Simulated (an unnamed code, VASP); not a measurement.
Two plane-wave programs on CuAu

Contents of INCAR:

```
ALGO = Normal ; EDIFF = 1E-7
EDIFFG = -0.01 ; ENCUT = 820
GGA_COMPAT = F ; IBRION = 2
ISIF = 3 ; ISMEAR = -1
LASPH = T ; LCHARG = F
LREAL = F ; LWAVE = F
NELM = 120 ; NELMIN = 4
NSW = 80 ; PREC = Accurate
SIGMA = 0.1
```

File KPOINTS:

```
k-points
0
Gamma
  11 11 9
```

Contents of POSCAR:

```
CuAu
1.0
    2.8107494600      0.0000000000      0.0000000000
    0.0000000000      2.8107494600      0.0000000000
    0.0000000000      0.0000000000      3.6850000000
Cu Au
1 1
Direct
    0.5000000000      0.5000000000      0.5000000000
    0.0000000000      0.0000000000      0.0000000000
```

Input for the unnamed code:

```yaml
crystal:
  lattice:
    - [2.81074946, 0.0, 0.0]
    - [0.0, 2.81074946, 0.0]
    - [0.0, 0.0, 3.685]
  atoms:
    - { symbol: Cu, position: [0.5, 0.5, 0.5] }
    - { symbol: Au, position: [0.0, 0.0, 0.0] }
  symmetry: { tolerance: 0.0003 }
hamiltonian:
  xc: lda
  pseudopotentials: { kind: paw, paw: { folder: soft_1 } }
basis:
  ecutwfc: 420
magnetization:
  spin_polarized: false
scf:
  occupations: { method: fermi_dirac, width: 0.1 }
kpoints:
  mp_grid: { grid: [11, 11, 9], shift: [0, 0, 0] }
output:
  forces: true
  stress: true
  eigenvalues: true
relax:
  max_steps: 60
  cell: {}
```

Alike in both runs: task relaxation of cell and atoms; functional LDA; k mesh 11 × 11 × 9; occupations fermi-dirac, width 0.1 eV; no spin polarisation.

|  | VASP | unnamed code |
| --- | --- | --- |
| version | VASP 6.6.1 | unnamed code |
| potentials or method | VASP PAW LDA potentials, release 64 (Cu_sv_GW, Au_sv_GW) | PAW plane waves |
| plane-wave cutoff (eV) | 820 | 420 |
| valence electrons in the cell | 38 | 38 |

The unnamed code gave:

| Item | Value |
| --- | --- |
| gap on the k mesh at the Fermi level, each at its own relaxed structure (eV) | none |
| relaxed volume (Å³/atom) | 13.77 |
| relaxed length of the cell vector where the two differ most in proportion (Å) | 3.586 |

Question: Estimate VASP's values.

Answer: gap on the k mesh at the Fermi level, each at its own relaxed structure (eV): none; relaxed volume (Å³/atom): 13.81; relaxed length of the cell vector where the two differ most in proportion (Å): 3.589.

The unnamed code warns that its potentials were made for another functional, while VASP's fit it. LDA's correlation is that of Perdew and Zunger in VASP and of Perdew and Wang (1992) in the unnamed code. A gap of «none» marks a metal or a gap that the smearing closes.

Neither program's run includes spin-orbit coupling.

Cost of the runs:

- unnamed code: 18 s of wall time on 2 threads of an Arm Neoverse V1, started by `dft run input.yaml --threads 2 --pin off --max-ram 5632MiB --backend cpu --events-out ev --progress --plain --runs-dir out`.

Each run was timed once on a host shared with other jobs, which can slow it. The unnamed code's time covers its whole relaxation, of 8 steps. The unnamed code was a development build. These times show the scale of the cost.
